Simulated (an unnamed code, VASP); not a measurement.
# Two plane-wave programs on Be2CdS2

```
Be Cd S
1.0
     3.59621    0.00000    0.00000
    -1.79811    3.11441    0.00000
     0.00000    0.00000    6.19460
Be Cd S
2 1 2
Direct
  0.33333 0.66667 0.37730
  0.66667 0.33333 0.62270
  0.00000 0.00000 0.00000
  0.33333 0.66667 0.73460
  0.66667 0.33333 0.26540
```

Change from the starting cell: species swapped into the MgAl2C2 type (P-3m1, No. 164).

Alike in both runs: task relaxation of cell and atoms; functional PBE; k mesh 6 × 6 × 4; occupations gaussian, width 0.1 eV; no spin polarisation.

|  | VASP | unnamed code |
| --- | --- | --- |
| version | VASP 6.6.1 | unnamed code |
| potentials or method | VASP PAW PBE potentials, release 64 (Be, Cd_sv_GW, S), cutoff 600 eV | scalar-relativistic, plane waves, PAW |
| valence electrons in the cell | 36 | 36 |

|  | VASP | unnamed code | unnamed code less VASP |
| --- | --- | --- | --- |
| gap on the k mesh at the Fermi level, each at its own relaxed structure (eV) | none | none | - |
| relaxed volume (Å³/atom) | 17.93 | 21.00 | +3.071 |
| relaxed cell length with the largest relative difference (Å) | 8.746 | 10.274 | +1.5279 |

A gap of «none» marks a metal or a gap that the smearing closes. One of these differences is far larger than is usual between the two programs; its cause wasn't traced.

Noted on VASP's run: the volume moved by over 15 %.

Cost of the runs:

- unnamed code: 124 s of wall time on 1 thread of an AMD EPYC (Zen 3), started by `dft run input.yaml --threads 1 --pin off --max-ram 2560MiB --backend cpu --events-out ev --progress --plain --runs-dir out`.

Each time is that of a single run on a host shared with other jobs, which can slow it. The unnamed code's time covers its whole relaxation, of 20 steps. The unnamed code was a development build.
